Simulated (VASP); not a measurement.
The system is Ti2SeS.

```xyz
8
Lattice="3.6212 0.0753 0.0132 -1.7454 3.0619 -0.0156 0.0432 -0.0338 11.5656" Properties=species:S:1:pos:R:3 pbc="T T T"
Ti    1.9032    1.0193   10.3800
Ti    0.0399    2.0942    1.1103
Ti    1.8522    1.0553    7.0103
Ti   -0.0477    2.0884    4.6509
Se    0.1139    2.0086    8.6559
Se    1.8140    1.0515    2.7548
S     0.0745   -0.0053    0.0793
S     0.0288   -0.0185    5.8312
```

| Quantity | Value |
| --- | --- |
| Program | VASP 6.6.1 |
| Task | relaxation of cell and atoms |
| Functional | PBE |
| Potentials or basis | VASP PAW PBE potentials, release 64 (Ti_sv, Se, S) |
| Cutoff | 600 eV |
| k mesh | 6 × 6 × 2 |
| Occupations | gaussian, width 0.2 eV |
| Spin | no spin polarisation |

At the start: pressure 3.9 GPa; volume 16.22 Å³/atom.

Q: Where does the relaxation end?

A: Over 16 steps the energy falls by 53.2 meV/atom and the volume is 16.52 Å³/atom (+1.9 %); space group Cm (No. 8, to 0.1 Å) before, P6_3/mmc (No. 194, to 0.1 Å).

Step by step:
| step | energy change (eV) | largest force (eV/Å) | pressure (GPa) | volume (Å³) |
| --- | --- | --- | --- | --- |
| 1 | 0.0000 | 1.9683 | 3.88 | 129.76 |
| 2 | -0.3055 | 0.5710 | -3.90 | 137.22 |
| 3 | -0.3198 | 0.7038 | -2.71 | 135.76 |
| 4 | -0.3990 | 0.3468 | 0.56 | 131.74 |
| 5 | -0.3990 | 0.3386 | 0.63 | 131.66 |
| 6 | -0.4139 | 0.1278 | 0.09 | 132.18 |
| 7 | -0.4155 | 0.1951 | -0.14 | 132.42 |
| 8 | -0.4201 | 0.1306 | -0.01 | 132.24 |
| 9 | -0.4224 | 0.1094 | 0.20 | 131.98 |
| 10 | -0.4239 | 0.0691 | -0.20 | 132.42 |
| 11 | -0.4239 | 0.0703 | -0.23 | 132.45 |
| 12 | -0.4248 | 0.0543 | 0.09 | 132.09 |
| 13 | -0.4248 | 0.0545 | 0.10 | 132.09 |
| 14 | -0.4253 | 0.0349 | 0.02 | 132.18 |
| 15 | -0.4255 | 0.0426 | -0.05 | 132.26 |
| 16 | -0.4258 | 0.0177 | 0.03 | 132.17 |

Final structure:
```
CELL_PARAMETERS angstrom
3.60655 0.00005 0.00026
-1.80230 3.12397 -0.00031
0.00167 -0.00061 11.73087
ATOMIC_POSITIONS crystal
Ti 0.66790 0.33296 0.89903
Ti 0.33485 0.66634 0.10144
Ti 0.66522 0.33390 0.60102
Ti 0.33208 0.66703 0.39869
Se 0.33311 0.66680 0.74999
Se 0.66660 0.33280 0.24998
S 0.00144 0.99970 0.00007
S 0.99881 0.00047 0.49978
```

Cost: the PBE cell relaxation behind this (8 atoms in its input) took 49 min of wall time on one MPI rank of AMD EPYC 9R45 (Zen 5). The command was `mpirun -np 1 vasp_std > vasp.out`. The host was shared with other jobs.
